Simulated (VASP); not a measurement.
# MgSe (P6_3mc) in VASP: further runs, part 2 of 2

VASP 6.6.1.

## Step 3: Single point, PBEsol

This run uses another cell than the first one, of 26.15 Å³/atom.

Contents of INCAR:

```
PREC = Accurate ; ENCUT = 600
EDIFF = 1E-6 ; ISMEAR = -1
SIGMA = 0.08 ; LREAL = False
LASPH = True ; NELM = 120
ALGO = Normal ; ISIF = 2
LWAVE = False ; LCHARG = True
GGA = PS ; LELF = True
LVHAR = True ; NBANDS = 16
GGA_COMPAT = False
```

Contents of KPOINTS:

```
Automatic mesh
0
Gamma
  8 8 4
```

Contents of POSCAR:

```
MgSe
1.0
    4.2194985560      0.0000000000      0.0000000000
   -2.1097492780      3.6541929407      0.0000000000
    0.0000000000      0.0000000000      6.7847027756
Mg Se
2 2
Direct
    0.6666666667      0.3333333333      0.4976557326
    0.3333333333      0.6666666667      0.9976557326
    0.6666666667      0.3333333333      0.8773442674
    0.3333333333      0.6666666667      0.3773442674
```

Potentials or basis: VASP PAW PBE potentials, release 64 (Mg, Se).

The run is started by

```sh
$ cat potpaw_PBE.64/Mg/POTCAR potpaw_PBE.64/Se/POTCAR > POTCAR
$ mpirun -np 1 vasp_std > vasp.out
```

OUTCAR:

```text
PREC = Accurate
   ENCUT = 600
   EDIFF = 1E-6
   ISMEAR = -1
   LREAL = False
   LASPH = True
   NELM = 120
   ISIF = 2
   GGA = PS

 ion  position               nearest neighbor table
   1  0.667  0.333  0.498-   4 2.57   4 2.57   4 2.57   3 2.58
   2  0.333  0.667  0.998-   3 2.57   3 2.57   3 2.57   4 2.58
   3  0.667  0.333  0.877-   2 2.57   2 2.57   2 2.57   1 2.58
   4  0.333  0.667  0.377-   1 2.57   1 2.57   1 2.57   2 2.58

  LATTYP: Found a hexagonal cell.
 ALAT       =     4.2194985560
 C/A-ratio  =     1.6079405374

  Lattice vectors:

 A1 = (   4.2194985560,   0.0000000000,   0.0000000000)
 A2 = (  -2.1097492780,   3.6541929407,   0.0000000000)
 A3 = (   0.0000000000,   0.0000000000,   6.7847027756)

Analysis of symmetry for initial positions (statically):
=====================================================================
 Subroutine PRICEL returns:
 Original cell was already a primitive cell.

 Routine SETGRP: Setting up the symmetry group for a
 hexagonal supercell.

 Subroutine GETGRP returns: Found 12 space group operations
 (whereof  6 operations were pure point group operations)
 out of a pool of 24 trial point group operations.

The static configuration has the point symmetry C_3v.
 The point group associated with its full space group is C_6v.

Analysis of symmetry for dynamics (positions and initial velocities):
=====================================================================
 Subroutine PRICEL returns:
 Original cell was already a primitive cell.

 Routine SETGRP: Setting up the symmetry group for a
 hexagonal supercell.

 Subroutine GETGRP returns: Found 12 space group operations
 (whereof  6 operations were pure point group operations)
 out of a pool of 24 trial point group operations.

The dynamic configuration has the point symmetry C_3v.
[... 122 lines left out ...]
   IMIX   =      4    mixing-type and parameters
     AMIX     =   0.40;   BMIX     =  1.00
     AMIX_MAG =   1.60;   BMIX_MAG =  1.00
  volume/ion in A,a.u.               =      26.15       176.49
  Fermi-wavevector in a.u.,A,eV,Ry     =   0.875495  1.654446 10.428755  0.766492
  Thomas-Fermi vector in A             =   1.995174
   LORBIT       =      0    0 simple, 1 ext, 2 COOP (PROOUT), +10 PAW based schemes
   GGA     = PS    functional components
   LHFCALC =     F    Hartree Fock is set to
   AEXX    =    0.0000 exact exchange contribution
   IVDW    =     0    specifies the selected vdW correction
   LEPSILON=     F    determine dielectric tensor
   LRPA    =     F    only Hartree local field effects (RPA)
 non-spin polarized calculation
  energy-cutoff  :      600.00
  volume of cell :      104.61
 maximum number of plane-waves:      3543
 NGX is ok and might be reduce to    36
   NGX = 17   NGY = 17   NGZ = 27

 number of electron      15.9999999 magnetization

 Free energy of the ion-electron system (eV)
  ---------------------------------------------------
  ext. energy  EPLUGINS =         0.00000000
  ---------------------------------------------------
  free energy    TOTEN  =       -16.03521168 eV

  energy without entropy =      -16.03521167  energy(sigma->0) =      -16.03521167

 E-fermi :   2.0404     XC(G=0):  -8.3644

 val. band max:        0.6935969376   @ k =   0.0000   0.0000   0.0000
 cond. band min:       3.2171917841   @ k =   0.0000   0.0000   0.0000
 fundamental gap:      2.5235948465
 Fermi energy:         2.0404399843

 k-point     1 :       0.0000    0.0000    0.0000
  band No.  band energies     occupation
      1     -11.0380      2.00000
      2     -10.4405      2.00000
      3      -2.6322      2.00000
      4       0.1486      2.00000
      5       0.1486      2.00000
      6       0.6014      2.00000
[... 433 lines left out ...]
      3      -2.2969      2.00000
      4      -2.2969      2.00000
      5      -0.2337      2.00000
      6      -0.2337      2.00000
[... 8 lines left out ...]
     15       9.1381      0.00000
     16       9.1381      0.00000

 [... further k-points ...]

------------------------ aborting loop because EDIFF is reached ----------------------------------------

  FORCE on cell =-STRESS in cart. coord.  units (eV):
  Direction    XX          YY          ZZ          XY          YZ          ZX
  --------------------------------------------------------------------------------------
  -------------------------------------------------------------------------------------
  Total        0.0076720      0.0076720      0.0043136      0.0000000      0.0000000      0.0000000
  in kB        0.1174991      0.1174991      0.0660647      0.0000000      0.0000000      0.0000000
  external PRESSURE =       0.1003543 kB  Pullay stress =       0.0000000 kB

 VOLUME and BASIS-vectors are now :
 -----------------------------------------------------------------------------
  energy-cutoff  :      600.00
  volume of cell :      104.61
      direct lattice vectors                 reciprocal lattice vectors
     4.219498556  0.000000000  0.000000000     0.236994986  0.136829119  0.000000000
    -2.109749278  3.654192941  0.000000000     0.000000000  0.273658238  0.000000000
     0.000000000  0.000000000  6.784702776     0.000000000  0.000000000  0.147390392

 POSITION                                       TOTAL-FORCE (eV/Angst)
 -----------------------------------------------------------------------------------
      2.10975      1.21806      3.37645        -0.000000     -0.000000     -0.000614
     -0.00000      2.43613      6.76880        -0.000000      0.000000     -0.000614
      2.10975      1.21806      5.95252         0.000000      0.000000      0.000614
     -0.00000      2.43613      2.56017        -0.000000      0.000000      0.000614
 -----------------------------------------------------------------------------------
    total drift:                               -0.000000     -0.000000     -0.000520

  FREE ENERGIE OF THE ION-ELECTRON SYSTEM (eV)
  ---------------------------------------------------
  free  energy   TOTEN  =       -16.0352116754 eV

  energy  without entropy=      -16.0352116662  energy(sigma->0) =      -16.03521167
```

OSZICAR:

```text
N       E                     dE             d eps       ncg     rms          rms(c)
DAV:   1     0.677481651968E+02    0.67748E+02   -0.63501E+03   960   0.896E+02
DAV:   2    -0.103567853780E+02   -0.78105E+02   -0.70401E+02  1400   0.135E+02
DAV:   3    -0.166801720036E+02   -0.63234E+01   -0.62923E+01  1288   0.420E+01
DAV:   4    -0.167476767993E+02   -0.67505E-01   -0.67500E-01  1088   0.523E+00
DAV:   5    -0.167483197507E+02   -0.64295E-03   -0.64294E-03  1336   0.526E-01    0.414E+00
DAV:   6    -0.161138344904E+02    0.63449E+00   -0.77452E-01  1048   0.386E+00    0.248E+00
DAV:   7    -0.160319843529E+02    0.81850E-01   -0.32467E-01  1216   0.248E+00    0.129E+00
DAV:   8    -0.160355610803E+02   -0.35767E-02   -0.14856E-02  1032   0.682E-01    0.399E-01
DAV:   9    -0.160350784234E+02    0.48266E-03   -0.54679E-04  1248   0.137E-01    0.199E-01
DAV:  10    -0.160352221306E+02   -0.14371E-03   -0.91620E-04  1032   0.130E-01    0.421E-02
DAV:  11    -0.160352092112E+02    0.12919E-04   -0.74891E-05  1176   0.411E-02    0.223E-02
DAV:  12    -0.160352116465E+02   -0.24354E-05   -0.71858E-06  1120   0.132E-02    0.489E-03
DAV:  13    -0.160352116754E+02   -0.28861E-07   -0.25449E-07   880   0.257E-03
   1 F= -.16035212E+02 E0= -.16035212E+02  d E =-.915861E-08
```

stdout:

```text
POSCAR found type information on POSCAR MgSe
 POSCAR found :  2 types and       4 ions
 scaLAPACK will be used
 -----------------------------------------------------------------------------
|                                                                             |
|                                                                             |
|     You enforced a specific xc type in the INCAR file but a different       |
|     I HOPE YOU KNOW WHAT YOU ARE DOING!                                     |
|                                                                             |
 -----------------------------------------------------------------------------

 LDA part: xc-table for (Slater+PW92), standard interpolation
 POSCAR, INCAR and KPOINTS ok, starting setup
 FFT: planning ... GRIDC
 FFT: planning ... GRID_SOFT
 FFT: planning ... GRID
 WAVECAR not read
 entering main loop
```

Wall time 28 s (1 thread of Intel Xeon 6975P-C (Granite Rapids), shared host); peak memory 0.26 GiB.

What came out:

```yaml
Free_energy: -16.0352 eV
Pressure: 0.0 GPa
Band_gap_on_the_k_mesh: 2.52 eV
```

Caveat: the PAW data sets were made with another functional, which shifts forces and pressure a little.

## Step 4: Single point, PBE

This run uses another cell than the first one, of 26.15 Å³/atom.

Contents of INCAR:

```
SYSTEM = MgSe
ALGO = Normal ; EDIFF = 1E-6
ENCUT = 600 ; GGA = PE
GGA_COMPAT = .FALSE. ; ISIF = 2
ISMEAR = 1 ; ISYM = 0
LASPH = .TRUE. ; LCHARG = .TRUE.
LELF = .TRUE. ; LREAL = .FALSE.
LVHAR = .TRUE. ; LWAVE = .FALSE.
NBANDS = 16 ; NELM = 120
PREC = Accurate ; SIGMA = 0.15
```

Contents of KPOINTS:

```
k-points
0
G
  6 6 4
  0 0 0
```

POSCAR is that of step 3.

Potentials or basis: VASP PAW PBE potentials, release 64 (Mg, Se).

The run is started by

```sh
$ cat potpaw_PBE.64/Mg/POTCAR potpaw_PBE.64/Se/POTCAR > POTCAR
$ mpirun -np 1 vasp_std > vasp.out
```

OUTCAR:

```text
SYSTEM = MgSe
   EDIFF = 1E-6
   ENCUT = 600
   GGA = PE
   ISIF = 2
   ISMEAR = 1
   ISYM = 0
   LASPH = .TRUE.
   LREAL = .FALSE.
   NELM = 120
   PREC = Accurate

 ion  position               nearest neighbor table
   1  0.667  0.333  0.498-   4 2.57   4 2.57   4 2.57   3 2.58
   2  0.333  0.667  0.998-   3 2.57   3 2.57   3 2.57   4 2.58
   3  0.667  0.333  0.877-   2 2.57   2 2.57   2 2.57   1 2.58
   4  0.333  0.667  0.377-   1 2.57   1 2.57   1 2.57   2 2.58

IMPORTANT INFORMATION: All symmetrisations will be switched off!
NOSYMM: (Re-)initialisation of all symmetry stuff for point group C_1.

----------------------------------------------------------------------------------------

                                     Primitive cell

  volume of cell :     104.6124

  direct lattice vectors                    reciprocal lattice vectors
     4.219498556  0.000000000  0.000000000     0.236994986  0.136829119  0.000000000
    -2.109749278  3.654192941  0.000000000     0.000000000  0.273658238  0.000000000
     0.000000000  0.000000000  6.784702776     0.000000000  0.000000000  0.147390392

[... 140 lines left out ...]
 fundamental gap:      2.6656858446
 Fermi energy:         0.7861820652

 k-point     1 :       0.0000    0.0000    0.0000
  band No.  band energies     occupation
      1     -10.9262      2.00000
      2     -10.3332      2.00000
      3      -2.5022      2.00000
      4       0.2421      2.00000
      5       0.2421      2.00000
      6       0.6913      1.86826
[... 433 lines left out ...]
      3      -2.0430      2.00000
      4      -0.6481      2.00000
      5      -0.3700      2.00000
      6       0.0995      2.00000
[... 8 lines left out ...]
     15       8.8169      0.00000
     16       9.0250      0.00000

 [... further k-points ...]

------------------------ aborting loop because EDIFF is reached ----------------------------------------

  FORCE on cell =-STRESS in cart. coord.  units (eV):
  Direction    XX          YY          ZZ          XY          YZ          ZX
  --------------------------------------------------------------------------------------
  -------------------------------------------------------------------------------------
  Total        0.8882263      0.8882130      0.8918732      0.0000086      0.0000003     -0.0000004
  in kB       13.6035125     13.6033095     13.6593669      0.0001325      0.0000046     -0.0000060
  external PRESSURE =      13.6220630 kB  Pullay stress =       0.0000000 kB

 VOLUME and BASIS-vectors are now :
 -----------------------------------------------------------------------------
  energy-cutoff  :      600.00
  volume of cell :      104.61
      direct lattice vectors                 reciprocal lattice vectors
     4.219498556  0.000000000  0.000000000     0.236994986  0.136829119  0.000000000
    -2.109749278  3.654192941  0.000000000     0.000000000  0.273658238  0.000000000
     0.000000000  0.000000000  6.784702776     0.000000000  0.000000000  0.147390392

 POSITION                                       TOTAL-FORCE (eV/Angst)
 -----------------------------------------------------------------------------------
      2.10975      1.21806      3.37645        -0.000000     -0.000000     -0.005068
     -0.00000      2.43613      6.76880         0.000001      0.000000     -0.005067
      2.10975      1.21806      5.95252        -0.000002     -0.000001      0.005068
     -0.00000      2.43613      2.56017         0.000002      0.000001      0.005067
 -----------------------------------------------------------------------------------
    total drift:                               -0.000001     -0.000000     -0.000575

  FREE ENERGIE OF THE ION-ELECTRON SYSTEM (eV)
  ---------------------------------------------------
  free  energy   TOTEN  =       -15.0465130627 eV

  energy  without entropy=      -15.0489690866  energy(sigma->0) =      -15.04733174
```

It took 63 s on 1 thread of Intel Xeon 6975P-C (Granite Rapids), shared host; peak memory 0.34 GiB.

What came out:

```yaml
Free_energy: -15.0465 eV
Pressure: 1.4 GPa
Largest_force: 0.005 eV/Å
Band_gap_on_the_k_mesh: 2.67 eV
```

Forces on the atoms (eV/Å):
```
Mg   0.000  0.000 -0.005
Mg   0.000  0.000 -0.005
Se   0.000  0.000  0.005
Se   0.000  0.000  0.005
```

## Step 5: Summary

| level | cell | k mesh | smearing | gap on the mesh (eV) | pressure (GPa) |
| --- | --- | --- | --- | --- | --- |
| PBEsol | a = 4.219, b = 4.219, c = 6.819 Å, angles 90.0, 90.0, 120.0°, 4 atoms, atomic positions A | 6 × 6 × 4 | gaussian 0.01 eV | 2.52 | -0.2 |
| PBEsol | a = 4.219, b = 4.219, c = 6.785 Å, angles 90.0, 90.0, 120.0°, 4 atoms, atomic positions B | 8 × 8 × 4 | fermi-dirac 0.08 eV | 2.52 | 0.0 |
| PBE | a = 4.219, b = 4.219, c = 6.785 Å, angles 90.0, 90.0, 120.0°, 4 atoms, atomic positions B | 6 × 6 × 4 | methfessel-paxton 0.15 eV | 2.67 | 1.4 |

Alike in all rows: task single point; potentials or basis VASP PAW PBE potentials, release 64 (Mg, Se); no spin polarisation; cutoff (eV) 600.

Caveats: the PAW data sets were made with another functional, which shifts forces and pressure a little (at least some runs).

Absolute energies hang on the potentials; compare differences alone.
